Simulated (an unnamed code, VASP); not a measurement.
# Two plane-wave programs on Ni

File INCAR:

```
SYSTEM = Ni
PREC = Accurate
ENCUT = 600
EDIFF = 1E-6
ISMEAR = -1
SIGMA = 0.05
LREAL = .FALSE.
LASPH = .TRUE.
NELM = 150
ALGO = Normal
ISIF = 3
LWAVE = .FALSE.
LCHARG = .FALSE.
ISPIN = 2
MAGMOM = 0.8
LORBIT = 11
LMAXMIX = 4
IBRION = 2
NSW = 80
EDIFFG = -0.01
```

File KPOINTS:

```
regular mesh
0
G
  14 14 14
  0 0 0
```

File POSCAR:

```
Ni
1.0
    2.2775907947      0.0000000000      0.0000000000
    0.0000000000      2.2775907947      0.0000000000
    0.0000000000      0.0000000000      2.2775907947
Ni
1
Direct
    0.0000000000      0.0000000000      0.0000000000
```

Input for the unnamed code:

```yaml
crystal:
  lattice:
    - [2.2775907947, 0.0, 0.0]
    - [0.0, 2.2775907947, 0.0]
    - [0.0, 0.0, 2.2775907947]
  atoms:
    - { symbol: Ni, position: [0.0, 0.0, 0.0], spin: 0.8 }
hamiltonian:
  xc: lda
  pseudopotentials:
    kind: paw
    paw:
      Ni: "pseudopotentials/Ni.paw"
basis:
  ecutwfc: 420
  fft_grid_basis: typed
kpoints:
  mp_grid: { grid: [14, 14, 14], shift: [0, 0, 0] }
magnetization:
  spin_polarized: true
scf:
  occupations: { method: fermi_dirac, width: 0.05 }
relax:
  max_steps: 60
  f_tol: 0.01
  cell: {}
output:
  write_density: true
  write_potential: true
  elf: true
  volumetric_format: npy
```

Alike in both runs: task relaxation of cell and atoms; functional LDA; k mesh 14 × 14 × 14; occupations fermi-dirac, width 0.05 eV; collinear spin.

|  | VASP | unnamed code |
| --- | --- | --- |
| version | VASP 6.6.1 | unnamed code |
| potentials or method | VASP PAW LDA potentials, release 64 (Ni), cutoff 600 eV | plane waves (420 eV) with PAW, scalar-relativistic |
| valence electrons in the cell | 10 | 18 |

```tsv
	VASP	unnamed code	unnamed code less VASP
net moment per atom (μB)	0.45	0.47	+0.027
size of the moment on the site where the two differ most (μB)	0.45	0.48	+0.033
relaxed volume (Å³/atom)	11.53	11.54	+0.018
relaxed cell length with the largest relative difference (Å)	2.259	2.260	+0.0012
```

LDA's correlation is that of Perdew and Zunger in VASP and of Perdew and Wang (1992) in the unnamed code. Site moments also hang on the region over which each program counts them. VASP's potentials hold 10 valence electrons a cell and the unnamed code's 18, so a difference there can come from the potentials and not from the codes.
